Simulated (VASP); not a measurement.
# Zr3AlN4 (P3m1) in VASP: relaxation of cell and atoms with PBE

Aim: the relaxation of cell and atoms of Zr3AlN4 with PBE.

All numbers are computed with VASP 6.6.1; they aren't measurements. Logs are shortened: lines on timing, memory, paths and dates and some standing lists are left out, and cuts for length are marked.

## 1. The cell of the first run

Symmetry: P3m1, No. 156, trigonal system. The conventional cell has a = 3.280 Å, b = 3.280 Å, c = 11.000 Å, α = 90.00°, β = 90.00°, γ = 120.00°. Zr (site symmetry 3m) has 6 N at 2.31 Å and 1 Zr at 2.64 Å within 3.1 Å. Zr (site symmetry 3m) has 6 N at 2.31 Å and 3 Al at 3.03 Å within 3.1 Å. Within 3.1 Å of Zr (site symmetry 3m) lie 6 N at 2.31 Å and 1 Zr at 2.64 Å. Within 2.7 Å of Al (site symmetry 3m) lie 4 N at 2.04 to 2.16 Å. N (site symmetry 3m) has 6 Zr at 2.31 Å within 3.1 Å. Within 2.7 Å of N (site symmetry 3m) lie 1 Al at 2.04 Å and 3 Zr at 2.31 Å. N (site symmetry 3m) has 3 Al at 2.16 Å and 3 Zr at 2.31 Å within 2.9 Å. Within 3.1 Å of N (site symmetry 3m) lie 6 Zr at 2.31 Å.

## 2. Relaxation of cell and atoms, PBE

File INCAR:

```
SYSTEM = Zr3AlN4
PREC = Accurate
ENCUT = 600
EDIFF = 1E-7
ISMEAR = 0
SIGMA = 0.15
LREAL = .False.
LASPH = .True.
NELM = 120
ALGO = Normal
ISIF = 3
LWAVE = .False.
LCHARG = .False.
GGA = PE
IBRION = 2
NSW = 36
EDIFFG = -0.08
GGA_COMPAT = .False.
NELMIN = 4
```

File KPOINTS:

```
regular mesh
0
Gamma
  4 4 1
  0 0 0
```

File POSCAR:

```
Zr3AlN4
1.0
    3.2800000000      0.0000000000      0.0000000000
   -1.6400000000      2.8405633200      0.0000000000
    0.0000000000      0.0000000000     11.0000000000
Zr Al N
3 1 4
Direct
    0.6666666700      0.3333333300      0.3600000000
    0.3333333300      0.6666666700      0.6000000000
    0.6666666700      0.3333333300      0.1200000000
    0.0000000000      0.0000000000      0.8150000000
    0.0000000000      0.0000000000      0.4800000000
    0.0000000000      0.0000000000      0.0000000000
    0.6666666700      0.3333333300      0.7200000000
    0.3333333300      0.6666666700      0.2400000000
```

Potentials or basis: VASP PAW PBE potentials, release 64 (Zr_sv, Al, N).

Started as:

```
cat potpaw_PBE.64/Zr_sv/POTCAR potpaw_PBE.64/Al/POTCAR potpaw_PBE.64/N/POTCAR > POTCAR
mpirun -np 1 vasp_std > vasp.out
```

OUTCAR:

```text
SYSTEM = Zr3AlN4
   PREC = Accurate
   ENCUT = 600
   EDIFF = 1E-7
   ISMEAR = 0
   LREAL = .False.
   LASPH = .True.
   NELM = 120
   ISIF = 3
   GGA = PE
   IBRION = 2
   NSW = 36
   EDIFFG = -0.08
   NELMIN = 4

 ion  position               nearest neighbor table
   1  0.667  0.333  0.360-   8 2.31   5 2.31   8 2.31   5 2.31   5 2.31   8 2.31   3 2.64   2 3.25
                             2 3.25   2 3.25
   2  0.333  0.667  0.600-   7 2.31   7 2.31   5 2.31   5 2.31   5 2.31   7 2.31   4 3.03   4 3.03
                             4 3.03   1 3.25   1 3.25   1 3.25
   3  0.667  0.333  0.120-   8 2.31   6 2.31   8 2.31   6 2.31   6 2.31   8 2.31   1 2.64
   4  0.000  0.000  0.815-   6 2.04   7 2.16   7 2.16   7 2.16   2 3.03   2 3.03   2 3.03
   5  0.000  0.000  0.480-   1 2.31   2 2.31   1 2.31   2 2.31   1 2.31   2 2.31
   6  0.000  0.000  0.000-   4 2.04   3 2.31   3 2.31   3 2.31
   7  0.667  0.333  0.720-   4 2.16   4 2.16   4 2.16   2 2.31   2 2.31   2 2.31
   8  0.333  0.667  0.240-   1 2.31   3 2.31   1 2.31   3 2.31   1 2.31   3 2.31

  LATTYP: Found a hexagonal cell.
 ALAT       =     3.2800000000
 C/A-ratio  =     3.3536585366

  Lattice vectors:

 A1 = (   3.2800000000,   0.0000000000,   0.0000000000)
 A2 = (  -1.6400000000,   2.8405633200,   0.0000000000)
 A3 = (   0.0000000000,   0.0000000000,  11.0000000000)

Analysis of symmetry for initial positions (statically):
=====================================================================
 Subroutine PRICEL returns:
 Original cell was already a primitive cell.

 Routine SETGRP: Setting up the symmetry group for a
 hexagonal supercell.

 Subroutine GETGRP returns: Found  6 space group operations
 (whereof  6 operations were pure point group operations)
 out of a pool of 24 trial point group operations.

The static configuration has the point symmetry C_3v.

Analysis of symmetry for dynamics (positions and initial velocities):
=====================================================================
 Subroutine PRICEL returns:
 Original cell was already a primitive cell.

 Routine SETGRP: Setting up the symmetry group for a
 hexagonal supercell.

 Subroutine GETGRP returns: Found  6 space group operations
 (whereof  6 operations were pure point group operations)
 out of a pool of 24 trial point group operations.

The dynamic configuration has the point symmetry C_3v.

 Subroutine INISYM returns: Found  6 space group operations
 (whereof  6 operations are pure point group operations),
 and found     1 'primitive' translations

----------------------------------------------------------------------------------------

                                     Primitive cell

  volume of cell :     102.4875

  direct lattice vectors                    reciprocal lattice vectors
     3.280000000  0.000000000  0.000000000     0.304878049  0.176021424  0.000000000
    -1.640000000  2.840563320  0.000000000     0.000000000  0.352042848  0.000000000
     0.000000000  0.000000000 11.000000000     0.000000000  0.000000000  0.090909091

[... 80 lines left out ...]
   ISIF   =      3    stress and relaxation
   ISYM   =      2    0-nonsym 1-usesym 2-fastsym
   POTIM  = 0.5000    time-step for ionic-motion
   TEBEG  =    0.0;   TEEND  =   0.0 temperature during run
   PSTRESS=    0.0 pullay stress
   NELECT =      59.0000    total number of electrons
   NUPDOWN=      -1.0000    fix difference up-down
   EMIN   =  10.00;   EMAX   =-10.00  energy-range for DOS
   EFERMI =   0.00;   METHOD = LEGACY
   ISMEAR =     0;   SIGMA  =   0.15  broadening in eV -4-tet -1-fermi 0-gaus
   EFERMI_NEDOS =   21; number of points for ismear=-14 and -15
   IALGO  =     38    algorithm
   IMIX   =      4    mixing-type and parameters
     AMIX     =   0.40;   BMIX     =  1.00
     AMIX_MAG =   1.60;   BMIX_MAG =  1.00
  volume/ion in A,a.u.               =      12.81        86.45
  Fermi-wavevector in a.u.,A,eV,Ry     =   1.361868  2.573558 25.234532  1.854686
  Thomas-Fermi vector in A             =   2.488407
   LORBIT       =      0    0 simple, 1 ext, 2 COOP (PROOUT), +10 PAW based schemes
   GGA     = PE    functional components
   LHFCALC =     F    Hartree Fock is set to
   AEXX    =    0.0000 exact exchange contribution
   IVDW    =     0    specifies the selected vdW correction
   LEPSILON=     F    determine dielectric tensor
   LRPA    =     F    only Hartree local field effects (RPA)
 conjugate gradient relaxation of ions
 non-spin polarized calculation
 Gauss-broadening in eV      SIGMA  =   0.15
  energy-cutoff  :      600.00
  volume of cell :      102.49
 maximum number of plane-waves:      3439
 NGX is ok and might be reduce to    28

--------------------------------------- Ionic step        1  -------------------------------------------

 number of electron      59.0000001 magnetization

 Free energy of the ion-electron system (eV)
  ---------------------------------------------------
  ext. energy  EPLUGINS =         0.00000000
  ---------------------------------------------------
  free energy    TOTEN  =       -72.14918860 eV

  energy without entropy =      -72.07908531  energy(sigma->0) =      -72.11413695

 E-fermi :   9.7961     XC(G=0): -11.6225

 val. band max:        9.7227909021   @ k =   0.2500  -0.0000   0.0000
 cond. band min:       9.8911794101   @ k =   0.2500   0.2500   0.0000
 fundamental gap:      0.1683885080
 Fermi energy:         9.7961425286

 k-point     1 :       0.0000    0.0000    0.0000
  band No.  band energies     occupation
      1     -39.9533      2.00000
      2     -39.4789      2.00000
      3     -39.0893      2.00000
      4     -18.4649      2.00000
      5     -18.0396      2.00000
      6     -17.7133      2.00000
[... 260 lines left out ...]
  FREE ENERGIE OF THE ION-ELECTRON SYSTEM (eV)
  ---------------------------------------------------
  free  energy   TOTEN  =       -73.3586708391 eV

  energy  without entropy=      -73.3019640940  energy(sigma->0) =      -73.33031747

[... ionic steps 4 to 9 ...]

--------------------------------------- Ionic step       10  -------------------------------------------

 number of electron      59.0000001 magnetization

------------------------ aborting loop because EDIFF is reached ----------------------------------------
[... 79 lines left out ...]
--------------------------------------- Ionic step       12  -------------------------------------------

 number of electron      59.0000001 magnetization

 Free energy of the ion-electron system (eV)
  ---------------------------------------------------
  ext. energy  EPLUGINS =         0.00000000
  ---------------------------------------------------
  free energy    TOTEN  =       -73.96915590 eV

  energy without entropy =      -73.94746335  energy(sigma->0) =      -73.95830963

 E-fermi :  10.5148     XC(G=0): -11.8944

 val. band max:       10.4127594464   @ k =   0.2500   0.2500   0.0000
 cond. band min:      10.7487547384   @ k =   0.0000   0.0000   0.0000
 fundamental gap:      0.3359952920
 Fermi energy:        10.5148460714

 k-point     1 :       0.0000    0.0000    0.0000
  band No.  band energies     occupation
      1     -38.9054      2.00000
      2     -38.8510      2.00000
      3     -38.6708      2.00000
      4     -17.5697      2.00000
      5     -17.1430      2.00000
      6     -16.6009      2.00000
[... 176 lines left out ...]
  FREE ENERGIE OF THE ION-ELECTRON SYSTEM (eV)
  ---------------------------------------------------
  free  energy   TOTEN  =       -73.9691558996 eV

  energy  without entropy=      -73.9474633527  energy(sigma->0) =      -73.95830963

 reached required accuracy - stopping structural energy minimisation
```

Wall time 5.9 min (1 thread of Intel Xeon (Emerald Rapids), shared host); peak memory 0.26 GiB.

Results:

- Free energy: -73.9692 eV
- Relaxed volume: 12.16 Å³/atom
- Relaxed cell: a = 3.221 Å, b = 3.221 Å, c = 10.828 Å, α = 90.00°, β = 90.00°, γ = 120.00°
- Space group after relaxing (to 0.1 Å): P3m1 (No. 156)
- Energy gained by relaxing: 227.5 meV/atom
- Ionic steps: 12
- Pressure after relaxing: 0.0 GPa
- Largest force after relaxing: 0.040 eV/Å
- Band gap on the k mesh: zero (an odd number of electrons rules out a gap without spin polarisation)

Forces on the atoms (eV/Å):
```
Zr   0.000  0.000 -0.012
Zr   0.000  0.000 -0.035
Zr   0.000  0.000 -0.023
Al   0.000  0.000  0.021
N    0.000  0.000 -0.022
N    0.000  0.000  0.040
N    0.000  0.000  0.029
N    0.000  0.000  0.002
```

The path:
```
step  energy change (eV)  largest force (eV/Å)  pressure (GPa)  volume (Å³)
   1              0.0000                6.1397           -6.05       102.49
   2             -1.0339                2.7134            7.76        95.47
   3             -1.2095                2.6205            2.14        97.34
   4             -1.5993                1.4044           -1.31        98.40
   5             -1.6248                1.3952           -1.87        98.71
   6             -1.7916                0.5808            0.28        97.25
   7             -1.7921                0.5334            0.14        97.32
   8             -1.8147                0.2708           -0.11        97.32
   9             -1.8148                0.2702           -0.10        97.32
  10             -1.8185                0.2070            0.09        97.21
  11             -1.8190                0.1039            0.04        97.24
  12             -1.8200                0.0396            0.04        97.26
```

Final structure:
```
CELL_PARAMETERS angstrom
3.22059 0.00000 0.00000
-1.61030 2.78912 0.00000
0.00000 0.00000 10.82751
ATOMIC_POSITIONS crystal
Zr 0.66667 0.33333 0.36500
Zr 0.33333 0.66667 0.59742
Zr 0.66667 0.33333 0.09299
Al 0.00000 0.00000 0.82305
N 0.00000 0.00000 0.48041
N 0.00000 0.00000 0.99219
N 0.66667 0.33333 0.75650
N 0.33333 0.66667 0.22744
```

Caveat: the k points lie up to 0.58 Å⁻¹ apart in the final cell, too coarse for converged energies and pressures of a metal; an odd number of electrons without spin polarisation forces a metal; a magnetic or distorted state may lie lower; the relaxation stopped at a loose force limit of 0.08 eV/Å, so its end isn't a converged minimum.

The gap in the log of VASP goes by the Fermi energy; the results here count the filled bands.